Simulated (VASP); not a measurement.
# Sr (I4_1/amd) in VASP: single point with PBE

Aim: the single point of Sr with PBE.

Program: VASP 6.6.1. These are calculated values, not measurements. Logs are shortened: lines on timing, memory, paths and dates and some standing lists are left out, and cuts for length are marked.

## 1. The cell of the first run

Symmetry: I4_1/amd, No. 141, tetragonal system. The conventional cell has a = 6.853 Å, b = 6.853 Å, c = 9.474 Å, α = 90.00°, β = 90.00°, γ = 90.00°. Sr (site symmetry -4m2) has 4 Sr at 4.17 Å within 5.5 Å.

## 2. Single point, PBE (z stretched by -1.5 % at fixed volume)

Input file INCAR:

```
PREC = Accurate ; ENCUT = 520
EDIFF = 1E-6 ; ISMEAR = -1
SIGMA = 0.08 ; LREAL = F
LASPH = T ; NELM = 80
ALGO = Normal ; ISIF = 2
LWAVE = F ; LCHARG = F
GGA = PE ; NBANDS = 17
```

Input file KPOINTS:

```
regular mesh
0
Gamma
  11 11 11
```

Input file POSCAR:

```
Sr
1.0
    0.0000000000      4.8456021022      4.7369859305
    4.8456021022      0.0000000000      4.7369859305
    4.8456021022      4.8456021022      0.0000000000
Sr
2
Direct
    0.0000000000      0.0000000000      0.0000000000
    0.2500000000      0.2500000000      0.2500000000
```

Potentials or basis: VASP PAW PBE potentials, release 64 (Sr_sv).

Launch:

```bash
> cat potpaw_PBE.64/Sr_sv/POTCAR > POTCAR
> mpirun -np 1 vasp_std > vasp.out
```

OUTCAR:

```text
PREC = Accurate
   ENCUT = 520
   EDIFF = 1E-6
   ISMEAR = -1
   LREAL = F
   LASPH = T
   NELM = 80
   ISIF = 2
   GGA = PE

 ion  position               nearest neighbor table
   1  0.000  0.000  0.000-   2 4.17   2 4.17   2 4.17   2 4.17
   2  0.250  0.250  0.250-   1 4.17   1 4.17   1 4.17   1 4.17

  LATTYP: Found a body centered tetragonal cell.
 ALAT       =     6.8527162108
 C/A-ratio  =     1.3825133815

  Lattice vectors:

 A1 = (   0.0000000000,  -4.8456021022,  -4.7369859305)
 A2 = (   0.0000000000,   4.8456021022,  -4.7369859305)
 A3 = (   4.8456021022,   0.0000000000,   4.7369859305)

Analysis of symmetry for initial positions (statically):
=====================================================================
 Subroutine PRICEL returns:
 Original cell was already a primitive cell.

 Routine SETGRP: Setting up the symmetry group for a
 body centered tetragonal supercell.

 Subroutine GETGRP returns: Found 16 space group operations
 (whereof  8 operations were pure point group operations)
 out of a pool of 16 trial point group operations.

The static configuration has the point symmetry D_2d.
 The point group associated with its full space group is D_4h.

Analysis of symmetry for dynamics (positions and initial velocities):
=====================================================================
 Subroutine PRICEL returns:
 Original cell was already a primitive cell.

 Routine SETGRP: Setting up the symmetry group for a
 body centered tetragonal supercell.

 Subroutine GETGRP returns: Found 16 space group operations
 (whereof  8 operations were pure point group operations)
 out of a pool of 16 trial point group operations.

The dynamic configuration has the point symmetry D_2d.
 The point group associated with its full space group is D_4h.

 Subroutine INISYM returns: Found 16 space group operations
 (whereof  8 operations are pure point group operations),
 and found     1 'primitive' translations

----------------------------------------------------------------------------------------

                                     Primitive cell

  volume of cell :     222.4475

  direct lattice vectors                    reciprocal lattice vectors
     0.000000000  4.845602102  4.736985931    -0.103186351  0.103186351  0.105552351
     4.845602102  0.000000000  4.736985931     0.103186351 -0.103186351  0.105552351
     4.845602102  4.845602102  0.000000000     0.103186351  0.103186351 -0.105552351

  length of vectors
     6.776348238  6.776348238  6.852716211     0.180100374  0.180100374  0.180100374

  position of ions in fractional coordinates (direct lattice)
     0.000000000  0.000000000  0.000000000
     0.250000000  0.250000000  0.250000000

  ion indices of the primitive-cell ions
   primitive index   ion index
                 1           1
                 2           2

----------------------------------------------------------------------------------------

 KPOINTS: regular mesh

Automatic generation of k-mesh.
 Grid dimensions read from file:
 generate k-points for:   11   11   11

 Generating k-lattice:

  Cartesian coordinates                     Fractional coordinates (reciprocal lattice)
    -0.009380577  0.009380577  0.009595668     0.090909091  0.000000000  0.000000000
     0.009380577 -0.009380577  0.009595668     0.000000000  0.090909091  0.000000000
     0.009380577  0.009380577 -0.009595668    -0.000000000 -0.000000000  0.090909091

  Length of vectors
     0.016372761  0.016372761  0.016372761

  Shift w.r.t. Gamma in fractional coordinates (k-lattice)
     0.000000000  0.000000000  0.000000000

 Subroutine IBZKPT returns following result:
 ===========================================

 Found    126 irreducible k-points:

 Following reciprocal coordinates:
            Coordinates               Weight
  0.000000  0.000000  0.000000      1.000000
  0.090909  0.000000  0.000000      8.000000
  0.181818  0.000000  0.000000      8.000000
  0.272727  0.000000  0.000000      8.000000
  0.363636  0.000000  0.000000      8.000000
  0.454545 -0.000000  0.000000      8.000000
[... 16 lines left out ...]
 -0.272727  0.181818  0.000000      8.000000
 -0.181818  0.181818  0.000000      4.000000
 [... further k-points ...]
   k-points           NKPTS =    126   k-points in BZ     NKDIM =    126   number of bands    NBANDS=     17
   number of dos      NEDOS =    301   number of ions     NIONS =      2
   total plane-waves  NPLWV = 135000
   dimension x,y,z NGX =    50 NGY =   50 NGZ =   54
   dimension x,y,z NGXF=   100 NGYF=  100 NGZF=  108
   ions per type =               2
   NGX,Y,Z   is equivalent  to a cutoff of  12.27, 12.27, 13.10 a.u.
   NGXF,Y,Z  is equivalent  to a cutoff of  24.53, 24.53, 26.20 a.u.
 SYSTEM =  unknown system
   PREC   = accura    normal or accurate (medium, high low for compatibility)
   ISTART =      0    job   : 0-new  1-cont  2-samecut
   ICHARG =      2    charge: 1-file 2-atom 10-const
   ISPIN  =      1    spin polarized calculation?
   LNONCOLLINEAR =      F non collinear calculations
   LSORBIT =      F    spin-orbit coupling
   LASPH  =      T    aspherical Exc in radial PAW
   ENCUT  =  520.0 eV  38.22 Ry    6.18 a.u.  12.60 12.60 12.74*2*pi/ulx,y,z
   NELM   =     80;   NELMIN=  2; NELMDL= -5     # of ELM steps
   EDIFF  = 0.1E-05   stopping-criterion for ELM
   LREAL  =      F    real-space projection
[... 7 lines left out ...]
   TEBEG  =    0.0;   TEEND  =   0.0 temperature during run
   PSTRESS=    0.0 pullay stress
   NELECT =      20.0000    total number of electrons
   NUPDOWN=      -1.0000    fix difference up-down
   EMIN   =  10.00;   EMAX   =-10.00  energy-range for DOS
   EFERMI =   0.00;   METHOD = LEGACY
   ISMEAR =    -1;   SIGMA  =   0.08  broadening in eV -4-tet -1-fermi 0-gaus
   EFERMI_NEDOS =   21; number of points for ismear=-14 and -15
   IALGO  =     38    algorithm
   IMIX   =      4    mixing-type and parameters
     AMIX     =   0.40;   BMIX     =  1.00
     AMIX_MAG =   1.60;   BMIX_MAG =  1.00
  volume/ion in A,a.u.               =     111.22       750.58
  Fermi-wavevector in a.u.,A,eV,Ry     =   0.733402  1.385929  7.318288  0.537879
  Thomas-Fermi vector in A             =   1.826102
   LORBIT       =      0    0 simple, 1 ext, 2 COOP (PROOUT), +10 PAW based schemes
   GGA     = PE    functional components
   LHFCALC =     F    Hartree Fock is set to
   AEXX    =    0.0000 exact exchange contribution
   IVDW    =     0    specifies the selected vdW correction
   LEPSILON=     F    determine dielectric tensor
   LRPA    =     F    only Hartree local field effects (RPA)
 non-spin polarized calculation
  energy-cutoff  :      520.00
  volume of cell :      222.45
 maximum number of plane-waves:      6013
   NGX = 25   NGY = 25   NGZ = 25

 number of electron      20.0000000 magnetization

 Free energy of the ion-electron system (eV)
  ---------------------------------------------------
  ext. energy  EPLUGINS =         0.00000000
  ---------------------------------------------------
  free energy    TOTEN  =        -1.40042651 eV

  energy without entropy =       -1.32809542  energy(sigma->0) =       -1.36426097

 E-fermi :  -0.3099     XC(G=0):  -5.2927

 val. band max:       -0.3138058570   @ k =  -0.1818   0.1818   0.0909
 cond. band min:      -0.3027370018   @ k =  -0.3636   0.1818   0.3636
 fundamental gap:      0.0110688551
 Fermi energy:        -0.3098893707

 k-point     1 :       0.0000    0.0000    0.0000
  band No.  band energies     occupation
      1     -37.9687      2.00000
      2     -37.9563      2.00000
      3     -19.9444      2.00000
      4     -19.9438      2.00000
      5     -19.9438      2.00000
      6     -19.8804      2.00000
[... 9 lines left out ...]
     16       1.0500      0.00000
     17       1.0894      0.00000

 k-point     2 :       0.0909    0.0000    0.0000
  band No.  band energies     occupation
      1     -37.9685      2.00000
      2     -37.9565      2.00000
      3     -19.9448      2.00000
      4     -19.9443      2.00000
      5     -19.9436      2.00000
      6     -19.8801      2.00000
[... 9 lines left out ...]
     16       1.0561      0.00000
     17       1.0831      0.00000

 k-point     3 :       0.1818    0.0000    0.0000
  band No.  band energies     occupation
      1     -37.9680      2.00000
      2     -37.9570      2.00000
      3     -19.9460      2.00000
      4     -19.9456      2.00000
      5     -19.9427      2.00000
      6     -19.8799      2.00000
[... 9 lines left out ...]
     16       1.0852      0.00000
     17       1.1082      0.00000

 k-point     4 :       0.2727    0.0000    0.0000
  band No.  band energies     occupation
      1     -37.9672      2.00000
      2     -37.9578      2.00000
      3     -19.9477      2.00000
      4     -19.9473      2.00000
      5     -19.9416      2.00000
      6     -19.8805      2.00000
[... 9 lines left out ...]
     16       1.1577      0.00000
     17       1.1797      0.00000
[... 343 lines left out ...]
      1     -37.9653      2.00000
      2     -37.9598      2.00000
      3     -19.9544      2.00000
      4     -19.9505      2.00000
      5     -19.9323      2.00000
      6     -19.8903      2.00000
[... 9 lines left out ...]
     16       1.2895      0.00000
     17       1.5631      0.00000

 k-point    23 :      -0.2727    0.1818    0.0000
  band No.  band energies     occupation
      1     -37.9660      2.00000
      2     -37.9590      2.00000
      3     -19.9533      2.00000
      4     -19.9489      2.00000
      5     -19.9348      2.00000
      6     -19.8871      2.00000
[... 9 lines left out ...]
     16       1.1908      0.00000
     17       1.4420      0.00000

 k-point    24 :      -0.1818    0.1818    0.0000
  band No.  band energies     occupation
      1     -37.9669      2.00000
      2     -37.9581      2.00000
      3     -19.9511      2.00000
      4     -19.9473      2.00000
      5     -19.9380      2.00000
      6     -19.8832      2.00000
[... 9 lines left out ...]
     16       1.1278      0.00000
     17       1.2771      0.00000

 [... further k-points ...]

------------------------ aborting loop because EDIFF is reached ----------------------------------------

  FORCE on cell =-STRESS in cart. coord.  units (eV):
  Direction    XX          YY          ZZ          XY          YZ          ZX
  --------------------------------------------------------------------------------------
  -------------------------------------------------------------------------------------
  Total        0.0344202      0.0344202     -0.0634552      0.0000000     -0.0000000     -0.0000000
  in kB        0.2479116      0.2479116     -0.4570358      0.0000000     -0.0000000     -0.0000000
  external PRESSURE =       0.0129291 kB  Pullay stress =       0.0000000 kB

 VOLUME and BASIS-vectors are now :
 -----------------------------------------------------------------------------
  energy-cutoff  :      520.00
  volume of cell :      222.45
      direct lattice vectors                 reciprocal lattice vectors
     0.000000000  4.845602102  4.736985931    -0.103186351  0.103186351  0.105552351
     4.845602102  0.000000000  4.736985931     0.103186351 -0.103186351  0.105552351
     4.845602102  4.845602102  0.000000000     0.103186351  0.103186351 -0.105552351

 POSITION                                       TOTAL-FORCE (eV/Angst)
 -----------------------------------------------------------------------------------
      0.00000      0.00000      0.00000         0.000000     -0.000000     -0.000000
      2.42280      2.42280      2.36849        -0.000000      0.000000      0.000000
 -----------------------------------------------------------------------------------
    total drift:                               -0.000000      0.000000      0.000000

  FREE ENERGIE OF THE ION-ELECTRON SYSTEM (eV)
  ---------------------------------------------------
  free  energy   TOTEN  =        -1.4004265150 eV

  energy  without entropy=       -1.3280954159  energy(sigma->0) =       -1.36426097
```

It took 5.8 min on 1 thread of Intel Xeon Platinum 8124M at 3.00GHz (Skylake/Cascade Lake), shared host; peak memory 0.64 GiB.

What came out:

```
Free energy            : -1.4004 eV
Pressure               : 0.0 GPa
Band gap on the k mesh : zero (bands 10 and 11 overlap by 0.73 eV)
```
